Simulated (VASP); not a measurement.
# MnO (Fm-3m) in VASP: single point with r2SCAN+U

Aim: the single point of MnO with r2SCAN+U.

All numbers are computed with VASP 6.6.1; they aren't measurements. Logs are shortened: lines on timing, memory, paths and dates and some standing lists are left out, and cuts for length are marked.

### Step 1. The cell of the first run

Symmetry: Fm-3m, No. 225, cubic system. Conventional cell: a = 4.444 Å, b = 4.444 Å, c = 4.444 Å, α = 90.00°, β = 90.00°, γ = 90.00°. Within 2.9 Å of Mn (site symmetry m-3m) lie 6 O at 2.22 Å. O (site symmetry m-3m) has 6 Mn at 2.22 Å within 2.9 Å.

### Step 2. Single point, r2SCAN+U, collinear spin, ferromagnetic start

POSCAR

```
MnO
1.0
    0.0000000000      2.2220003300      2.2220003300
    2.2220003300      0.0000000000      2.2220003300
    2.2220003300      2.2220003300      0.0000000000
Mn O
1 1
Direct
    0.0000000000      0.0000000000      0.0000000000
    0.5000000000      0.5000000000      0.5000000000
```

INCAR.step1

```
ALGO = Normal
EDIFF = 1E-5
ENCUT = 770
GGA = PE
GGA_COMPAT = F
ISMEAR = 0
ISPIN = 2
LASPH = T
LCHARG = F
LDAU = T
LDAUJ = 0.9 0
LDAUL = 2 -1
LDAUTYPE = 1
LDAUU = 2 0
LMAXMIX = 4
LREAL = F
LWAVE = T
MAGMOM = 4.71 0.26
NBANDS = 22
NELM = 200
PREC = Accurate
SIGMA = 0.05
```

INCAR.step2

```
ALGO = Normal
EDIFF = 1E-6
ENCUT = 770
GGA_COMPAT = F
ISIF = 2
ISMEAR = 0
ISPIN = 2
ISTART = 1
LASPH = T
LCHARG = T
LDAU = T
LDAUJ = 0.9 0
LDAUL = 2 -1
LDAUPRINT = 1
LDAUTYPE = 1
LDAUU = 2 0
LELF = T
LMAXMIX = 4
LMIXTAU = T
LORBIT = 11
LREAL = F
LVHAR = T
LWAVE = F
MAGMOM = 4.71 0.26
METAGGA = R2SCAN
NBANDS = 22
NELM = 200
PREC = Accurate
SIGMA = 0.05
```

KPOINTS

```
k-points
0
Gamma
  7 7 7
```

Potentials or basis: VASP PAW PBE potentials, release 64 (Mn_sv, O).

Launch:

```console
$ cat potpaw_PBE.64/Mn_sv/POTCAR potpaw_PBE.64/O/POTCAR > POTCAR
$ cp INCAR.step1 INCAR
$ mpirun -np 1 vasp_std > vasp.out
$ cp INCAR.step2 INCAR
$ mpirun -np 1 vasp_std > vasp.out
```

OUTCAR:

```text
EDIFF = 1E-6
   ENCUT = 770
   ISIF = 2
   ISMEAR = 0
   ISPIN = 2
   ISTART = 1
   LASPH = T
   LORBIT = 11
   LREAL = F
   METAGGA = R2SCAN
   NELM = 200
   PREC = Accurate

 ion  position               nearest neighbor table
   1  0.000  0.000  0.000-   2 2.22   2 2.22   2 2.22   2 2.22   2 2.22   2 2.22
   2  0.500  0.500  0.500-   1 2.22   1 2.22   1 2.22   1 2.22   1 2.22   1 2.22

  LATTYP: Found a face centered cubic cell.
 ALAT       =     4.4440006600

  Lattice vectors:

 A1 = (   0.0000000000,   2.2220003300,   2.2220003300)
 A2 = (   2.2220003300,   0.0000000000,   2.2220003300)
 A3 = (   2.2220003300,   2.2220003300,   0.0000000000)

Analysis of symmetry for initial positions (statically):
=====================================================================
 Subroutine PRICEL returns:
 Original cell was already a primitive cell.

 Routine SETGRP: Setting up the symmetry group for a
 face centered cubic supercell.

 Subroutine GETGRP returns: Found 48 space group operations
 (whereof 48 operations were pure point group operations)
 out of a pool of 48 trial point group operations.

The static configuration has the point symmetry O_h .

Analysis of symmetry for dynamics (positions and initial velocities):
=====================================================================
 Subroutine PRICEL returns:
 Original cell was already a primitive cell.

 Routine SETGRP: Setting up the symmetry group for a
 face centered cubic supercell.

 Subroutine GETGRP returns: Found 48 space group operations
 (whereof 48 operations were pure point group operations)
 out of a pool of 48 trial point group operations.

The dynamic configuration has the point symmetry O_h .

Analysis of structural, dynamic, and magnetic symmetry:
=====================================================================
 Subroutine PRICEL returns:
 Original cell was already a primitive cell.

 Routine SETGRP: Setting up the symmetry group for a
 face centered cubic supercell.

[... 166 lines left out ...]
  o =  0.0577  v =  0.0000  0.0000  0.0000  0.0000  0.0000 -0.0000 -0.0000 -1.0000 -0.0000  0.0005      0.0000  0.0000  0.0000  0.0000  0.0000  0.0000  0.0000  0.0000  0.0000  0.0000
  o =  0.0577  v =  0.0000  0.0000  0.0000  0.0000  0.0000  0.0000 -0.0000  0.0005 -0.0000  1.0000      0.0000  0.0000  0.0000  0.0000  0.0000  0.0000  0.0000  0.0000  0.0000  0.0000
  o =  0.9026  v =  1.0000  0.0000  0.0000  0.0000  0.0000  0.0000  0.0000  0.0000  0.0000  0.0000      0.0000  0.0000  0.0000  0.0000  0.0000  0.0000  0.0000  0.0000  0.0000  0.0000
  o =  0.9026  v =  0.0000  0.9753  0.0000  0.2209  0.0000  0.0000  0.0000  0.0000  0.0000  0.0000      0.0000  0.0000  0.0000  0.0000  0.0000  0.0000  0.0000  0.0000  0.0000  0.0000
  o =  0.9026  v =  0.0000 -0.2209  0.0000  0.9753  0.0000  0.0000  0.0000  0.0000  0.0000  0.0000      0.0000  0.0000  0.0000  0.0000  0.0000  0.0000  0.0000  0.0000  0.0000  0.0000
  o =  0.9358  v =  0.0000 -0.0000 -0.0084 -0.0000  1.0000  0.0000  0.0000  0.0000  0.0000  0.0000      0.0000  0.0000  0.0000  0.0000  0.0000  0.0000  0.0000  0.0000  0.0000  0.0000
  o =  0.9358  v =  0.0000 -0.0000  1.0000 -0.0000  0.0084  0.0000  0.0000  0.0000  0.0000  0.0000      0.0000  0.0000  0.0000  0.0000  0.0000  0.0000  0.0000  0.0000  0.0000  0.0000

 number of electron      21.0000009 magnetization       4.9999983

 Free energy of the ion-electron system (eV)
  ---------------------------------------------------
  ext. energy  EPLUGINS =         0.00000000
  ---------------------------------------------------
  free energy    TOTEN  =       -24.25872808 eV

  energy without entropy =      -24.25872802  energy(sigma->0) =      -24.25872805

 E-fermi :   8.8745     XC(G=0): -12.5311

 val. band max:        8.7176124381   @ k =   0.4286   0.0000   0.0000
 cond. band min:       9.0087662958   @ k =   0.0000   0.0000   0.0000
 fundamental gap:      0.2911538577
 Fermi energy:         8.8745040318

 spin component 1

 k-point     1 :       0.0000    0.0000    0.0000
  band No.  band energies     occupation
      1     -76.0161      1.00000
      2     -43.5112      1.00000
      3     -43.5112      1.00000
      4     -43.5112      1.00000
      5     -12.1322      1.00000
      6       5.1155      1.00000
[... 489 lines left out ...]
     21      36.5664      0.00000
     22      37.0393      0.00000
 Fermi energy:         8.8745040318

 spin component 2

 k-point     1 :       0.0000    0.0000    0.0000
  band No.  band energies     occupation
      1     -69.5186      1.00000
      2     -37.0399      1.00000
      3     -37.0399      1.00000
      4     -37.0399      1.00000
      5     -11.6468      1.00000
      6       5.8062      1.00000
[... 489 lines left out ...]
     21      37.7692      0.00000
     22      38.8081      0.00000

------------------------ aborting loop because EDIFF is reached ----------------------------------------

  FORCE on cell =-STRESS in cart. coord.  units (eV):
  Direction    XX          YY          ZZ          XY          YZ          ZX
  --------------------------------------------------------------------------------------
  -------------------------------------------------------------------------------------
  Total        0.1095120      0.1095120      0.1095120     -0.0000000      0.0000000     -0.0000000
  in kB        7.9966814      7.9966814      7.9966814     -0.0000000      0.0000000     -0.0000000
  external PRESSURE =       7.9966814 kB  Pullay stress =       0.0000000 kB

 VOLUME and BASIS-vectors are now :
 -----------------------------------------------------------------------------
  energy-cutoff  :      770.00
  volume of cell :       21.94
      direct lattice vectors                 reciprocal lattice vectors
     0.000000000  2.222000330  2.222000330    -0.225022469  0.225022469  0.225022469
     2.222000330  0.000000000  2.222000330     0.225022469 -0.225022469  0.225022469
     2.222000330  2.222000330  0.000000000     0.225022469  0.225022469 -0.225022469

 POSITION                                       TOTAL-FORCE (eV/Angst)
 -----------------------------------------------------------------------------------
      0.00000      0.00000      0.00000        -0.000000      0.000000      0.000000
      2.22200      2.22200      2.22200         0.000000     -0.000000     -0.000000
 -----------------------------------------------------------------------------------
    total drift:                                0.000000      0.000000      0.000000

  FREE ENERGIE OF THE ION-ELECTRON SYSTEM (eV)
  ---------------------------------------------------
  free  energy   TOTEN  =       -24.2587280836 eV

  energy  without entropy=      -24.2587280182  energy(sigma->0) =      -24.25872805

 total charge

# of ion       s       p       d       tot
------------------------------------------
    1        2.107   6.022   4.719  12.848
    2        1.553   3.482   0.000   5.035
--------------------------------------------------
tot          3.661   9.504   4.719  17.883

 magnetization (x)

# of ion       s       p       d       tot
------------------------------------------
    1        0.024   0.013   4.404   4.442
    2        0.030   0.181   0.000   0.211
--------------------------------------------------
tot          0.055   0.194   4.404   4.653
```

OUTCAR.step1:

```text
EDIFF = 1E-5
   ENCUT = 770
   GGA = PE
   ISMEAR = 0
   ISPIN = 2
[... 1237 lines left out ...]
 -----------------------------------------------------------------------------------
      0.00000      0.00000      0.00000         0.000000     -0.000000      0.000000
      2.22200      2.22200      2.22200         0.000000      0.000000     -0.000000
 -----------------------------------------------------------------------------------
    total drift:                                0.000000      0.000000      0.000000

  FREE ENERGIE OF THE ION-ELECTRON SYSTEM (eV)
  ---------------------------------------------------
  free  energy   TOTEN  =       -16.0938011430 eV

  energy  without entropy=      -16.0927860375  energy(sigma->0) =      -16.09329359
```

OSZICAR.step1:

```text
N       E                     dE             d eps       ncg     rms          rms(c)
DAV:   1     0.326169693699E+03    0.32617E+03   -0.13600E+04  1870   0.155E+03
DAV:   2     0.124315194971E+01   -0.32493E+03   -0.30455E+03  1784   0.471E+02
DAV:   3    -0.168628680346E+02   -0.18106E+02   -0.17803E+02  2416   0.132E+02
DAV:   4    -0.178970881926E+02   -0.10342E+01   -0.10263E+01  2876   0.260E+01
DAV:   5    -0.179040168229E+02   -0.69286E-02   -0.69282E-02  2250   0.214E+00    0.143E+01
DAV:   6    -0.160742333961E+02    0.18298E+01   -0.82737E+00  2772   0.387E+01    0.158E+01
DAV:   7    -0.161058037393E+02   -0.31570E-01   -0.82348E-01  2790   0.164E+01    0.891E+00
DAV:   8    -0.160994418671E+02    0.63619E-02   -0.73671E-02  2264   0.332E+00    0.425E+00
DAV:   9    -0.160927163960E+02    0.67255E-02   -0.21052E-02  2684   0.221E+00    0.419E-01
DAV:  10    -0.160930948411E+02   -0.37845E-03   -0.24752E-03  2532   0.712E-01    0.296E-01
DAV:  11    -0.160937339854E+02   -0.63914E-03   -0.13346E-04  2276   0.152E-01    0.623E-02
DAV:  12    -0.160937836712E+02   -0.49686E-04   -0.22569E-05  2406   0.606E-02    0.364E-02
DAV:  13    -0.160937999851E+02   -0.16314E-04   -0.15043E-05  1968   0.359E-02    0.893E-03
DAV:  14    -0.160938011430E+02   -0.11579E-05   -0.83104E-07  1180   0.111E-02
   1 F= -.16093801E+02 E0= -.16093294E+02  d E =-.101511E-02  mag=     4.9650
```

Wall time 3.6 min (1 thread of AMD EPYC 7R43 (Zen 3), shared host); peak memory 0.16 GiB.

What came out:

| Item | Value |
| --- | --- |
| Free energy | -24.2587 eV |
| Pressure | 0.8 GPa |
| Band gap on the k mesh | 0.29 eV (least direct gap 3.03 eV) |
| Net moment | 5.00 μB per cell |
| Site moments | Mn +4.44; O +0.21 μB |
| Valence electrons inside the program's atomic spheres | Mn 12.85; O 5.04 |

Levels at points of the mesh, in eV from the valence-band top:
Spin up:
```tsv
k point	band 9	band 10	band 11	band 12	band 13	band 14	band 15	band 16	band 17	band 18
(0.00, 0.00, 0.00)	-3.43	-3.43	-3.43	-3.15	-3.15	0.29	15.11	17.18	17.18	17.18
```
Spin down:
```
           k point  band 6  band 7  band 8  band 9  band 10  band 11
(0.00, 0.00, 0.00)   -2.91   -2.91   -2.91    2.05     2.74     2.74
```

Eigenvalues of the final occupation matrices:
| site | spin | trace | eigenvalues |
| --- | --- | --- | --- |
| site 1 d | 1 | 4.58 | 0.90 0.90 0.90 0.94 0.94 |
| site 1 d | 2 | 0.16 | 0.01 0.01 0.01 0.06 0.06 |

Caveat: the PAW data sets were made with another functional, which shifts forces and pressure a little; an odd mesh through Γ misses points on the zone boundary, where band edges can lie; a cell with one magnetic atom can't hold antiferromagnetic order, which such compounds often take. The state reached can hang on the start; a lower one may exist.
